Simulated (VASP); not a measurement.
FeO:

```
Fe O
1.0
     2.61247    0.00000    2.61247
     0.00000    2.61247    2.61247
     0.00000    0.00000    5.22494
Fe O
2 2
Cartesian
  0.0000 0.0000 0.0000
  0.0000 0.0000 2.6125
  1.3062 1.3062 6.5312
  1.3062 1.3062 3.9187
```

Base run:

- Program: VASP 6.6.1
- Functional: PBE
- Potentials or basis: VASP PAW PBE potentials, release 64 (Fe, O)
- Cutoff: 600 eV
- k mesh: 7 × 7 × 7
- Occupations: gaussian, width 0.05 eV
- Spin: collinear spin, zero start
- Starting moments: [0.0, 0.0, 0.0, 0.0] μB
- Hubbard terms: Fe d U = 7.0 eV, J = 0.5 eV

Its results: band gap on the k mesh zero (filled and empty bands overlap); pressure -11.3 GPa; net moment 0.00 μB per cell.

Problem. The run is repeated on the same cell with these changes: spin from collinear spin, zero start to collinear spin, antiferromagnetic start; moments at the start from [0.0, 0.0, 0.0, 0.0] to [3.81, -3.81, 0.0, 0.0]. What comes out?

Solution. Band gap on the k mesh zero (filled and empty bands overlap); pressure 12.8 GPa; net moment 0.00 μB per cell; site moments Fe +3.78, -3.78; O +0.00 μB.

Caveats: the cell stands under tension (at least some runs); no moment was typed at the start, so none could form (at least some runs); the cell stands under pressure (at least some runs).

Time and hardware: of two timed runs behind this (PBE+U single point; inputs of 4 atoms), the shorter took 65 s of wall time and the longer 2.4 min, on one MPI rank of Intel Xeon (Emerald Rapids) or Intel Xeon 8481C. Launch command: `mpirun -np 1 vasp_std > vasp.out`. The hosts were shared with other jobs, which can slow a run.
